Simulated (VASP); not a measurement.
# TiO2 (P4_2/mnm) in VASP: further runs, part 2 of 2

VASP 6.6.1. The steps go on from the part before.

## 3. Relaxation of cell and atoms, LDA

INCAR reads:

```
SYSTEM = TiO2
PREC     = Accurate       ! precision mode
ENCUT    = 600            ! plane-wave cutoff, eV
EDIFF    = 1E-6           ! SCF threshold, eV
ISMEAR   = 0              ! smearing method
SIGMA    = 0.02           ! smearing width, eV
LREAL    = .False.        ! projectors in reciprocal space
LASPH    = .True.         ! aspherical terms in the spheres
NELM     = 80             ! most SCF steps
ALGO     = Normal         ! electronic algorithm
ISIF     = 3              ! what is computed and relaxed
LWAVE    = .False.        ! write WAVECAR
LCHARG   = .False.        ! write CHGCAR
IBRION   = 2              ! ionic algorithm
NSW      = 100            ! ionic steps
EDIFFG   = -0.005         ! ionic threshold
```

KPOINTS reads:

```
Automatic mesh
0
Gamma
  6 6 10
  0 0 0
```

POSCAR reads:

```
TiO2
1.0
    4.5484653260      0.0000000000      0.0000000000
    0.0000000000      4.5484653260      0.0000000000
    0.0000000000      0.0000000000      2.9188689482
Ti O
2 4
Direct
    0.5000000000      0.5000000000      0.0000000000
    0.0000000000      0.0000000000      0.5000000000
    0.6959626575      0.6959626575      0.5000000000
    0.8040373425      0.1959626575      0.0000000000
    0.1959626575      0.8040373425      0.0000000000
    0.3040373425      0.3040373425      0.5000000000
```

Potentials or basis: VASP PAW LDA potentials, release 64 (Ti_sv, O).

The run is started by

```
$ cat potpaw_LDA.64/Ti_sv/POTCAR potpaw_LDA.64/O/POTCAR > POTCAR
$ mpirun -np 1 vasp_std > vasp.out
```

OUTCAR:

```text
SYSTEM = TiO2
   PREC = Accurate
   ENCUT = 600
   EDIFF = 1E-6
   ISMEAR = 0
   LREAL = .False.
   LASPH = .True.
   NELM = 80
   ISIF = 3
   IBRION = 2
   NSW = 100
   EDIFFG = -0.005

 ion  position               nearest neighbor table
   1  0.500  0.500  0.000-   3 1.93   6 1.93   3 1.93   6 1.93   5 1.96   4 1.96
   2  0.000  0.000  0.500-   4 1.93   5 1.93   4 1.93   5 1.93   3 1.96   6 1.96
   3  0.696  0.696  0.500-   1 1.93   1 1.93   2 1.96
   4  0.804  0.196  0.000-   2 1.93   2 1.93   1 1.96
   5  0.196  0.804  0.000-   2 1.93   2 1.93   1 1.96
   6  0.304  0.304  0.500-   1 1.93   1 1.93   2 1.96

  LATTYP: Found a simple tetragonal cell.
 ALAT       =     4.5484653260
 C/A-ratio  =     0.6417261074

  Lattice vectors:

[... 434 lines left out ...]
  ---------------------------------------------------
  free energy    TOTEN  =       -58.78789046 eV

  energy without entropy =      -58.78789046  energy(sigma->0) =      -58.78789046

 E-fermi :   5.0947     XC(G=0): -12.1545

 val. band max:        4.8852668000   @ k =   0.0000   0.0000   0.0000
 cond. band min:       6.7016755958   @ k =   0.0000   0.0000   0.0000
 fundamental gap:      1.8164087958
 Fermi energy:         5.0947169052

 k-point     1 :       0.0000    0.0000    0.0000
  band No.  band energies     occupation
      1     -51.2097      2.00000
      2     -51.1879      2.00000
      3     -27.9522      2.00000
      4     -27.9522      2.00000
      5     -27.7591      2.00000
      6     -27.7591      2.00000
[... 733 lines left out ...]
     27       8.0658      0.00000
     28       8.0658      0.00000

 [... further k-points ...]

------------------------ aborting loop because EDIFF is reached ----------------------------------------

  FORCE on cell =-STRESS in cart. coord.  units (eV):
  Direction    XX          YY          ZZ          XY          YZ          ZX
  --------------------------------------------------------------------------------------
  -------------------------------------------------------------------------------------
  Total        0.0122334      0.0122334      0.0025540      0.0000000      0.0000000      0.0000000
  in kB        0.3236971      0.3236971      0.0675790      0.0000000      0.0000000      0.0000000
  external PRESSURE =       0.2383244 kB  Pullay stress =       0.0000000 kB
[... 21 lines left out ...]
  FREE ENERGIE OF THE ION-ELECTRON SYSTEM (eV)
  ---------------------------------------------------
  free  energy   TOTEN  =       -58.7878904611 eV

  energy  without entropy=      -58.7878904611  energy(sigma->0) =      -58.78789046

 reached required accuracy - stopping structural energy minimisation
```

Run time: 5 min. Hardware: 1 thread of Intel Xeon Platinum 8488C (Sapphire Rapids), shared host; peak memory 0.22 GiB.

What came out:

```
Free energy                           : -58.7879 eV
Relaxed volume                        : 10.09 Å³/atom
Relaxed cell                          : a = 4.552 Å, b = 4.552 Å, c = 2.922 Å, α = 90.00°, β = 90.00°, γ = 90.00°
Space group after relaxing (to 0.1 Å) : P4_2/mnm (No. 136)
Energy gained by relaxing             : 0.1 meV/atom
Ionic steps                           : 7
Pressure after relaxing               : 0.0 GPa
Largest force after relaxing          : 0.004 eV/Å
Band gap on the k mesh                : 1.82 eV
```

Forces on the atoms (eV/Å):
```
Ti   0.000  0.000  0.000
Ti   0.000  0.000  0.000
O    0.003  0.003  0.000
O   -0.003  0.003  0.000
O    0.003 -0.003  0.000
O   -0.003 -0.003  0.000
```

Step by step:
| step | energy change (eV) | largest force (eV/Å) | pressure (GPa) | volume (Å³) |
| --- | --- | --- | --- | --- |
| 1 | 0.0000 | 0.0414 | 0.78 | 60.39 |
| 2 | 0.0005 | 0.0389 | -1.17 | 60.82 |
| 3 | -0.0005 | 0.0075 | -0.02 | 60.56 |
| 4 | -0.0005 | 0.0081 | -0.06 | 60.56 |
| 5 | -0.0004 | 0.0246 | 0.37 | 60.47 |
| 6 | -0.0005 | 0.0093 | 0.04 | 60.55 |
| 7 | -0.0005 | 0.0037 | 0.02 | 60.55 |

Final structure:
```yaml
crystal:
  lattice:
    - [4.55228, 0.00000, 0.00000]
    - [0.00000, 4.55228, 0.00000]
    - [0.00000, 0.00000, 2.92186]
  atoms:
    - { symbol: Ti, position: [0.50000, 0.50000, 0.00000] }
    - { symbol: Ti, position: [0.00000, 0.00000, 0.50000] }
    - { symbol: O, position: [0.69613, 0.69613, 0.50000] }
    - { symbol: O, position: [0.80387, 0.19613, 0.00000] }
    - { symbol: O, position: [0.19613, 0.80387, 0.00000] }
    - { symbol: O, position: [0.30387, 0.30387, 0.50000] }
```

Levels at points of the mesh, in eV from the valence-band top:
```
           k point  band 20  band 21  band 22  band 23  band 24  band 25  band 26  band 27  band 28
(0.00, 0.00, 0.00)    -2.02    -0.70    -0.48    -0.48     0.00     1.82     2.10     2.40     2.51
(0.50, 0.00, 0.00)    -3.17    -1.69    -1.69    -0.78    -0.78     2.53     2.53     3.09     3.09
(0.50, 0.50, 0.00)    -2.35    -1.32    -1.32    -1.11    -1.11     1.86     1.86     2.54     2.54
(0.00, 0.00, 0.50)    -2.85    -2.57    -2.57    -1.47    -1.47     3.04     3.04     3.26     3.26
(0.50, 0.00, 0.50)    -2.45    -2.15    -2.15    -1.10    -1.10     1.86     1.86     3.29     3.29
(0.50, 0.50, 0.50)    -2.82    -1.38    -1.38    -0.68    -0.68     2.61     2.61     3.23     3.23
```
